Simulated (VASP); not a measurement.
# GaAs in VASP: a series of runs

GaAs is run at these levels: PBEsol; tasks: single point.

All numbers are computed with VASP 6.6.1; they aren't measurements. Logs are shortened: lines on timing, memory, paths and dates and some standing lists are left out, and cuts for length are marked.

## (1) The cell of the first run

It takes space group F-43m (No. 216, cubic). The conventional cell has a = 5.734 Å, b = 5.734 Å, c = 5.734 Å, α = 90.00°, β = 90.00°, γ = 90.00°. Within 3.3 Å of Ga (site symmetry -43m) lie 4 As at 2.48 Å. As (site symmetry -43m) has 4 Ga at 2.48 Å within 3.3 Å.

## (2) Single point, PBEsol (volume scaled by 1.040)

The input, INCAR:

```
ALGO = Normal
EDIFF = 1E-6
ENCUT = 520
GGA = PS
ISIF = 2
ISMEAR = 0
LASPH = True
LCHARG = False
LREAL = False
LWAVE = False
NBANDS = 16
NELM = 60
PREC = Accurate
SIGMA = 0.05
```

The input, KPOINTS:

```
k-points
0
Gamma
  10 10 10
```

The input, POSCAR:

```
GaAs
1.0
    0.0000000000      2.8667630989      2.8667630989
    2.8667630989      0.0000000000      2.8667630989
    2.8667630989      2.8667630989      0.0000000000
Ga As
1 1
Direct
    0.0000000000      0.0000000000      0.0000000000
    0.7500000000      0.7500000000      0.7500000000
```

Potentials or basis: VASP PAW PBE potentials, release 64 (Ga_d, As).

Launch:

```console
$ cat potpaw_PBE.64/Ga_d/POTCAR potpaw_PBE.64/As/POTCAR > POTCAR
$ mpirun -np 1 vasp_std > vasp.out
```

OUTCAR:

```text
EDIFF = 1E-6
   ENCUT = 520
   GGA = PS
   ISIF = 2
   ISMEAR = 0
   LASPH = True
   LREAL = False
   NELM = 60
   PREC = Accurate

 ion  position               nearest neighbor table
   1  0.000  0.000  0.000-   2 2.48   2 2.48   2 2.48   2 2.48
   2  0.750  0.750  0.750-   1 2.48   1 2.48   1 2.48   1 2.48

  LATTYP: Found a face centered cubic cell.
 ALAT       =     5.7335261978

  Lattice vectors:

 A1 = (   0.0000000000,   2.8667630989,   2.8667630989)
 A2 = (   2.8667630989,   0.0000000000,   2.8667630989)
 A3 = (   2.8667630989,   2.8667630989,   0.0000000000)

Analysis of symmetry for initial positions (statically):
=====================================================================
 Subroutine PRICEL returns:
 Original cell was already a primitive cell.

 Routine SETGRP: Setting up the symmetry group for a
 face centered cubic supercell.

 Subroutine GETGRP returns: Found 24 space group operations
 (whereof 24 operations were pure point group operations)
 out of a pool of 48 trial point group operations.

The static configuration has the point symmetry T_d .

Analysis of symmetry for dynamics (positions and initial velocities):
=====================================================================
 Subroutine PRICEL returns:
 Original cell was already a primitive cell.

 Routine SETGRP: Setting up the symmetry group for a
 face centered cubic supercell.

 Subroutine GETGRP returns: Found 24 space group operations
 (whereof 24 operations were pure point group operations)
 out of a pool of 48 trial point group operations.

The dynamic configuration has the point symmetry T_d .

 Subroutine INISYM returns: Found 24 space group operations
 (whereof 24 operations are pure point group operations),
 and found     1 'primitive' translations

----------------------------------------------------------------------------------------

                                     Primitive cell

  volume of cell :      47.1200

  direct lattice vectors                    reciprocal lattice vectors
     0.000000000  2.866763099  2.866763099    -0.174412738  0.174412738  0.174412738
     2.866763099  0.000000000  2.866763099     0.174412738 -0.174412738  0.174412738
     2.866763099  2.866763099  0.000000000     0.174412738  0.174412738 -0.174412738

  length of vectors
     4.054215255  4.054215255  4.054215255     0.302091723  0.302091723  0.302091723

  position of ions in fractional coordinates (direct lattice)
     0.000000000  0.000000000  0.000000000
     0.750000000  0.750000000  0.750000000

  ion indices of the primitive-cell ions
   primitive index   ion index
                 1           1
                 2           2

----------------------------------------------------------------------------------------

 KPOINTS: k-points

Automatic generation of k-mesh.
 Grid dimensions read from file:
 generate k-points for:   10   10   10

 Generating k-lattice:

  Cartesian coordinates                     Fractional coordinates (reciprocal lattice)
    -0.017441274  0.017441274  0.017441274     0.100000000  0.000000000  0.000000000
     0.017441274 -0.017441274  0.017441274     0.000000000  0.100000000  0.000000000
     0.017441274  0.017441274 -0.017441274     0.000000000  0.000000000  0.100000000

  Length of vectors
     0.030209172  0.030209172  0.030209172

  Shift w.r.t. Gamma in fractional coordinates (k-lattice)
     0.000000000  0.000000000  0.000000000

 Subroutine IBZKPT returns following result:
 ===========================================

 Found     47 irreducible k-points:

 Following reciprocal coordinates:
            Coordinates               Weight
  0.000000  0.000000  0.000000      1.000000
  0.100000  0.000000  0.000000      8.000000
  0.200000  0.000000  0.000000      8.000000
  0.300000  0.000000  0.000000      8.000000
  0.400000  0.000000  0.000000      8.000000
  0.500000  0.000000  0.000000      4.000000
[... 16 lines left out ...]
  0.300000  0.300000  0.000000      6.000000
  0.400000  0.300000  0.000000     24.000000
 [... further k-points ...]
   k-points           NKPTS =     47   k-points in BZ     NKDIM =     47   number of bands    NBANDS=     16
   number of dos      NEDOS =    301   number of ions     NIONS =      2
   total plane-waves  NPLWV =  27000
   dimension x,y,z NGX =    30 NGY =   30 NGZ =   30
   dimension x,y,z NGXF=    60 NGYF=   60 NGZF=   60
   ions per type =               1   1
   NGX,Y,Z   is equivalent  to a cutoff of  12.30, 12.30, 12.30 a.u.
   NGXF,Y,Z  is equivalent  to a cutoff of  24.60, 24.60, 24.60 a.u.
 SYSTEM =  unknown system
   PREC   = accura    normal or accurate (medium, high low for compatibility)
   ISTART =      0    job   : 0-new  1-cont  2-samecut
   ICHARG =      2    charge: 1-file 2-atom 10-const
   ISPIN  =      1    spin polarized calculation?
   LNONCOLLINEAR =      F non collinear calculations
   LSORBIT =      F    spin-orbit coupling
   LASPH  =      T    aspherical Exc in radial PAW
   ENCUT  =  520.0 eV  38.22 Ry    6.18 a.u.   7.54  7.54  7.54*2*pi/ulx,y,z
   NELM   =     60;   NELMIN=  2; NELMDL= -5     # of ELM steps
   EDIFF  = 0.1E-05   stopping-criterion for ELM
   LREAL  =      F    real-space projection
   EDIFFG = 0.1E-04   stopping-criterion for IOM
   NSW    =      0    number of steps for IOM
   IBRION =     -1    ionic relax: 0-MD 1-quasi-New 2-CG
   NFREE  =      0    steps in history (QN), initial steepest desc. (CG)
   ISIF   =      2    stress and relaxation
   ISYM   =      2    0-nonsym 1-usesym 2-fastsym
   POTIM  = 0.5000    time-step for ionic-motion
   TEBEG  =    0.0;   TEEND  =   0.0 temperature during run
   PSTRESS=    0.0 pullay stress
   NELECT =      18.0000    total number of electrons
   NUPDOWN=      -1.0000    fix difference up-down
   EMIN   =  10.00;   EMAX   =-10.00  energy-range for DOS
   EFERMI =   0.00;   METHOD = LEGACY
   ISMEAR =     0;   SIGMA  =   0.05  broadening in eV -4-tet -1-fermi 0-gaus
   EFERMI_NEDOS =   21; number of points for ismear=-14 and -15
   IALGO  =     38    algorithm
   IMIX   =      4    mixing-type and parameters
     AMIX     =   0.40;   BMIX     =  1.00
     AMIX_MAG =   1.60;   BMIX_MAG =  1.00
  volume/ion in A,a.u.               =      23.56       158.99
  Fermi-wavevector in a.u.,A,eV,Ry     =   1.187856  2.244723 19.197852  1.411002
  Thomas-Fermi vector in A             =   2.323998
   LORBIT       =      0    0 simple, 1 ext, 2 COOP (PROOUT), +10 PAW based schemes
   GGA     = PS    functional components
   LHFCALC =     F    Hartree Fock is set to
   AEXX    =    0.0000 exact exchange contribution
   IVDW    =     0    specifies the selected vdW correction
   LEPSILON=     F    determine dielectric tensor
   LRPA    =     F    only Hartree local field effects (RPA)
 non-spin polarized calculation
 Gauss-broadening in eV      SIGMA  =   0.05
  energy-cutoff  :      520.00
  volume of cell :       47.12
 maximum number of plane-waves:      1295
   NGX = 15   NGY = 15   NGZ = 15

 number of electron      17.9999985 magnetization

 Free energy of the ion-electron system (eV)
  ---------------------------------------------------
  ext. energy  EPLUGINS =         0.00000000
  ---------------------------------------------------
  free energy    TOTEN  =        -9.07869288 eV

  energy without entropy =       -9.07868175  energy(sigma->0) =       -9.07868732

 E-fermi :   3.4998     XC(G=0):  -9.5861

 val. band max:        3.4185439715   @ k =   0.0000   0.0000   0.0000
 cond. band min:       3.5651752267   @ k =   0.0000   0.0000   0.0000
 fundamental gap:      0.1466312552
 Fermi energy:         3.4998215724

 k-point     1 :       0.0000    0.0000    0.0000
  band No.  band energies     occupation
      1     -11.2843      2.00000
      2     -11.2843      2.00000
      3     -11.2843      2.00000
      4     -11.2141      2.00000
      5     -11.2141      2.00000
      6      -9.0387      2.00000
[... 8 lines left out ...]
     15      13.4217      0.00000
     16      13.4217      0.00000

 k-point     2 :       0.1000    0.0000    0.0000
  band No.  band energies     occupation
      1     -11.2917      2.00000
      2     -11.2822      2.00000
      3     -11.2822      2.00000
      4     -11.2142      2.00000
      5     -11.2142      2.00000
      6      -8.9278      2.00000
[... 8 lines left out ...]
     15      12.7509      0.00000
     16      12.7509      0.00000

 k-point     3 :       0.2000    0.0000    0.0000
  band No.  band energies     occupation
      1     -11.3100      2.00000
      2     -11.2772      2.00000
      3     -11.2772      2.00000
      4     -11.2141      2.00000
      5     -11.2141      2.00000
      6      -8.6092      2.00000
[... 8 lines left out ...]
     15      12.2630      0.00000
     16      12.2630      0.00000

 k-point     4 :       0.3000    0.0000    0.0000
  band No.  band energies     occupation
      1     -11.3309      2.00000
      2     -11.2719      2.00000
      3     -11.2719      2.00000
      4     -11.2131      2.00000
      5     -11.2131      2.00000
      6      -8.1337      2.00000
[... 8 lines left out ...]
     15      12.6120      0.00000
     16      12.6120      0.00000
[... 324 lines left out ...]
 k-point    22 :      -0.2000    0.2000    0.0000
  band No.  band energies     occupation
      1     -11.3371      2.00000
      2     -11.2689      2.00000
      3     -11.2673      2.00000
      4     -11.2166      2.00000
      5     -11.2122      2.00000
      6      -7.9693      2.00000
[... 8 lines left out ...]
     15      13.7109      0.00000
     16      14.4115      0.00000

 k-point    23 :       0.3000    0.3000    0.0000
  band No.  band energies     occupation
      1     -11.3532      2.00000
      2     -11.2567      2.00000
      3     -11.2567      2.00000
      4     -11.2275      2.00000
      5     -11.2067      2.00000
      6      -7.8157      2.00000
[... 8 lines left out ...]
     15      14.8299      0.00000
     16      15.4496      0.00000

 k-point    24 :       0.4000    0.3000    0.0000
  band No.  band energies     occupation
      1     -11.3641      2.00000
      2     -11.2527      2.00000
      3     -11.2515      2.00000
      4     -11.2292      2.00000
      5     -11.2056      2.00000
      6      -7.4054      2.00000
[... 8 lines left out ...]
     15      15.4937      0.00000
     16      15.8355      0.00000

 [... further k-points ...]

------------------------ aborting loop because EDIFF is reached ----------------------------------------

  FORCE on cell =-STRESS in cart. coord.  units (eV):
  Direction    XX          YY          ZZ          XY          YZ          ZX
  --------------------------------------------------------------------------------------
  -------------------------------------------------------------------------------------
  Total       -0.6910923     -0.6910923     -0.6910923     -0.0000000      0.0000000      0.0000000
  in kB      -23.4985597    -23.4985597    -23.4985597     -0.0000000      0.0000000      0.0000000
  external PRESSURE =     -23.4985597 kB  Pullay stress =       0.0000000 kB

 VOLUME and BASIS-vectors are now :
 -----------------------------------------------------------------------------
  energy-cutoff  :      520.00
  volume of cell :       47.12
      direct lattice vectors                 reciprocal lattice vectors
     0.000000000  2.866763099  2.866763099    -0.174412738  0.174412738  0.174412738
     2.866763099  0.000000000  2.866763099     0.174412738 -0.174412738  0.174412738
     2.866763099  2.866763099  0.000000000     0.174412738  0.174412738 -0.174412738

 POSITION                                       TOTAL-FORCE (eV/Angst)
 -----------------------------------------------------------------------------------
      0.00000      0.00000      0.00000        -0.000000     -0.000000     -0.000000
      4.30014      4.30014      4.30014         0.000000      0.000000      0.000000
 -----------------------------------------------------------------------------------
    total drift:                               -0.000001     -0.000001     -0.000001

  FREE ENERGIE OF THE ION-ELECTRON SYSTEM (eV)
  ---------------------------------------------------
  free  energy   TOTEN  =        -9.0786928838 eV

  energy  without entropy=       -9.0786817493  energy(sigma->0) =       -9.07868732
```

Wall time 24 s (1 thread of Intel Xeon 6975P-C (Granite Rapids), shared host); peak memory 0.18 GiB.

What came out:

```yaml
Free_energy: -9.0787 eV
Pressure: -2.3 GPa
Band_gap_on_the_k_mesh: 0.15 eV, direct
```

Caveat: the PAW data sets were made with another functional, which shifts forces and pressure a little.

## (3) Single point, PBEsol (atom 2 (As) moved 0.02 Å along y)

The input, INCAR:

```
SYSTEM = GaAs
ALGO = Normal
EDIFF = 1E-6
ENCUT = 520
GGA = PS
ISIF = 2
ISMEAR = 0
LASPH = .TRUE.
LCHARG = .FALSE.
LREAL = .FALSE.
LWAVE = .FALSE.
NBANDS = 16
NELM = 80
PREC = Accurate
SIGMA = 0.05
```

The input, KPOINTS:

```
k-points
0
G
  10 10 10
  0 0 0
```

The input, POSCAR:

```
GaAs
1.0
    0.0000000000      2.8295281948      2.8295281948
    2.8295281948      0.0000000000      2.8295281948
    2.8295281948      2.8295281948      0.0000000000
Ga As
1 1
Direct
    0.0000000000      0.0000000000      0.0000000000
    0.7535341581      0.7464658419      0.7535341581
```

Potentials or basis: VASP PAW PBE potentials, release 64 (Ga_d, As).

Launch:

```console
$ cat potpaw_PBE.64/Ga_d/POTCAR potpaw_PBE.64/As/POTCAR > POTCAR
$ mpirun -np 1 vasp_std > vasp.out
```

OUTCAR:

```text
SYSTEM = GaAs
   EDIFF = 1E-6
   ENCUT = 520
   GGA = PS
   ISIF = 2
   ISMEAR = 0
   LASPH = .TRUE.
   LREAL = .FALSE.
   NELM = 80
   PREC = Accurate

 ion  position               nearest neighbor table
   1  0.000  0.000  0.000-   2 2.44   2 2.44   2 2.46   2 2.46
   2  0.754  0.746  0.754-   1 2.44   1 2.44   1 2.46   1 2.46

  LATTYP: Found a face centered cubic cell.
 ALAT       =     5.6590563896

  Lattice vectors:

 A1 = (   0.0000000000,   2.8295281948,   2.8295281948)
 A2 = (   2.8295281948,   0.0000000000,   2.8295281948)
 A3 = (   2.8295281948,   2.8295281948,   0.0000000000)

Analysis of symmetry for initial positions (statically):
=====================================================================
 Subroutine PRICEL returns:
 Original cell was already a primitive cell.

 Routine SETGRP: Setting up the symmetry group for a
 face centered cubic supercell.

 Subroutine GETGRP returns: Found  4 space group operations
 (whereof  4 operations were pure point group operations)
 out of a pool of 48 trial point group operations.

[... 157 lines left out ...]
  ext. energy  EPLUGINS =         0.00000000
  ---------------------------------------------------
  free energy    TOTEN  =        -9.08968661 eV

  energy without entropy =       -9.08968661  energy(sigma->0) =       -9.08968661

 E-fermi :   4.0227     XC(G=0):  -9.7604

 val. band max:        3.8377361947   @ k =   0.0000   0.0000   0.0000
 cond. band min:       4.2121264999   @ k =   0.0000   0.0000   0.0000
 fundamental gap:      0.3743903052
 Fermi energy:         4.0226895775

 k-point     1 :       0.0000    0.0000    0.0000
  band No.  band energies     occupation
      1     -10.9947      2.00000
      2     -10.9927      2.00000
      3     -10.9900      2.00000
      4     -10.9130      2.00000
      5     -10.9130      2.00000
      6      -8.9546      2.00000
[... 433 lines left out ...]
      3     -10.9732      2.00000
      4     -10.9148      2.00000
      5     -10.9084      2.00000
      6      -7.5395      2.00000
[... 8 lines left out ...]
     15      13.9401      0.00000
     16      14.8545      0.00000

 [... further k-points ...]
[... 5 lines left out ...]
  --------------------------------------------------------------------------------------
  -------------------------------------------------------------------------------------
  Total        0.0495130      0.0454027      0.0495130      0.0000000      0.0000000      0.1453118
  in kB        1.7508844      1.6055360      1.7508844      0.0000000      0.0000000      5.1385358
  external PRESSURE =       1.7024349 kB  Pullay stress =       0.0000000 kB

 VOLUME and BASIS-vectors are now :
 -----------------------------------------------------------------------------
  energy-cutoff  :      520.00
  volume of cell :       45.31
      direct lattice vectors                 reciprocal lattice vectors
     0.000000000  2.829528195  2.829528195    -0.176707905  0.176707905  0.176707905
     2.829528195  0.000000000  2.829528195     0.176707905 -0.176707905  0.176707905
     2.829528195  2.829528195  0.000000000     0.176707905  0.176707905 -0.176707905

 POSITION                                       TOTAL-FORCE (eV/Angst)
 -----------------------------------------------------------------------------------
      0.00000      0.00000      0.00000         0.000000      0.184233      0.000000
      4.24429      4.26429      4.24429         0.000000     -0.184233      0.000000
 -----------------------------------------------------------------------------------
    total drift:                               -0.000001      0.000011     -0.000001

  FREE ENERGIE OF THE ION-ELECTRON SYSTEM (eV)
  ---------------------------------------------------
  free  energy   TOTEN  =        -9.0896866067 eV

  energy  without entropy=       -9.0896866066  energy(sigma->0) =       -9.08968661
```

Run time: 60 s. Hardware: 1 thread of Intel Xeon 6975P-C (Granite Rapids), shared host; peak memory 0.27 GiB.

Results:

| Quantity | Value |
| --- | --- |
| Free energy | -9.0897 eV |
| Pressure | 0.2 GPa |
| Largest force | 0.184 eV/Å |
| Band gap on the k mesh | 0.37 eV, direct |

Forces on the atoms (eV/Å):
```
Ga   0.000  0.184  0.000
As   0.000 -0.184  0.000
```

Stress tensor (GPa, compression positive):
```
0.18 0.00 0.51
0.00 0.16 0.00
0.51 0.00 0.18
```

Caveat: the cell differs from its parent crystal (atom 2 (As) moved 0.02 Å along y); the PAW data sets were made with another functional, which shifts forces and pressure a little. A k mesh can miss the band edges.

[end of part 1 of 2]
